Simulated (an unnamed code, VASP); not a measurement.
## One calculation of SnH5, two programs

```
CELL_PARAMETERS angstrom
-2.50278 2.50278 2.76525
2.50278 -2.50278 2.76525
2.50278 2.50278 -2.76525
ATOMIC_POSITIONS crystal
Sn 0.50000 0.50000 0.00000
H 0.75000 0.25000 0.50000
H 0.25000 0.75000 0.50000
H 0.00000 0.00000 0.00000
H 0.76822 0.76822 0.00000
H 0.23178 0.23178 0.00000
```

Alike in both runs: task relaxation of cell and atoms; functional PBE; k mesh 6 × 6 × 6; occupations gaussian, width 0.1 eV; no spin polarisation.

|  | VASP | unnamed code |
| --- | --- | --- |
| version | VASP 6.6.1 | unnamed code |
| potentials or method | VASP PAW PBE potentials, release 64 (Sn_d, H), cutoff 600 eV | scalar-relativistic, plane waves, PAW |
| valence electrons in the cell | 19 | 19 |

```csv
,VASP,unnamed code,unnamed code less VASP
"gap on the k mesh at the Fermi level, each at its own relaxed structure (eV)",none,none,-
relaxed volume (Å³/atom),8.03,8.07,+0.036
relaxed cell length with the largest relative difference (Å),4.118,4.122,+0.0044
```

A gap of «none» marks a metal or a gap that the smearing closes.

Noted on VASP's run: the volume moved by over 15 %.

Cost of the runs:

|  | VASP | unnamed code |
| --- | --- | --- |
| wall time | not given | 40 s |
| run on | 1 core | 1 thread |
| processor | AMD EPYC 7R13 | Intel Xeon at 2.5 GHz (Skylake/Cascade Lake) |
| launch command | `mpirun -np 1 vasp_std > vasp.out` | `dft run input.yaml --threads 1 --pin off --max-ram 2560MiB --backend cpu --events-out ev --progress --plain --runs-dir out` |

Each run was timed once on a host shared with other jobs, which can slow it. The unnamed code's time covers its whole relaxation, of 10 steps. The unnamed code was a development build.
